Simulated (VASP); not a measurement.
Wanted: the native input for a VASP 6.6.1 run.

```yaml
Task: single point
Functional: PBEsol
Potentials_or_basis: VASP PAW PBE potentials, release 64 (Ga_d, Al, As)
Cutoff: 400 eV
k_mesh: 2 × 2 × 2
Occupations: fermi-dirac, width 0.05 eV
Spin: no spin polarisation
Dipole_correction: no
Further_INCAR_settings: ALGO = Normal; EDIFF = 1e-06; NBANDS = 21
```

The structure of AlGaAs2 (an interface model) lies in POSCAR:

```
AlGaAs2
1.0
    3.9889250000      0.0000000000      0.0000000000
   -1.9944630000      3.4545110000      0.0000000000
    0.0000000000      0.0000000000      6.5923410000
Ga Al As
1 1 2
Direct
    0.3421070000      0.6669320000      0.9960610000
    0.6647040000      0.3284500000      0.5022950000
    0.3368430000      0.6621100000      0.3821710000
    0.6687360000      0.3345010000      0.8784300000
```

One way to write it, as run:

INCAR

```
SYSTEM = AlGaAs2
PREC     = Accurate       ! precision mode
ENCUT    = 400            ! plane-wave cutoff, eV
EDIFF    = 1E-6           ! SCF threshold, eV
ISMEAR   = -1             ! smearing method
SIGMA    = 0.05           ! smearing width, eV
LREAL    = .FALSE.        ! projectors in reciprocal space
LASPH    = .TRUE.         ! aspherical terms in the spheres
NELM     = 120            ! most SCF steps
ALGO     = Normal         ! electronic algorithm
ISIF     = 2              ! what is computed and relaxed
LWAVE    = .FALSE.        ! write WAVECAR
LCHARG   = .TRUE.         ! write CHGCAR
GGA      = PS             ! functional
LELF     = .TRUE.         ! ELF
LVHAR    = .TRUE.       
NBANDS   = 21             ! bands
GGA_COMPAT= .FALSE.
```

KPOINTS

```
regular mesh
0
G
  2 2 2
  0 0 0
```

Potentials or basis: VASP PAW PBE potentials, release 64 (Ga_d, Al, As).

Command:

```bash
$ cat potpaw_PBE.64/Ga_d/POTCAR potpaw_PBE.64/Al/POTCAR potpaw_PBE.64/As/POTCAR > POTCAR
$ mpirun -np 1 vasp_std > vasp.out
```

It gave:

The pressure is 3.4 GPa, the largest force is 0.849 eV/Å and the band gap on the k mesh is 0.58 eV, direct.

Caveat: the k points lie up to 0.91 Å⁻¹ apart; the PAW data sets were made with another functional, which shifts forces and pressure a little.

Wall time 30 s on 1 thread of Intel Xeon 8259CL, with other jobs on the host, peak memory 0.19 GiB.
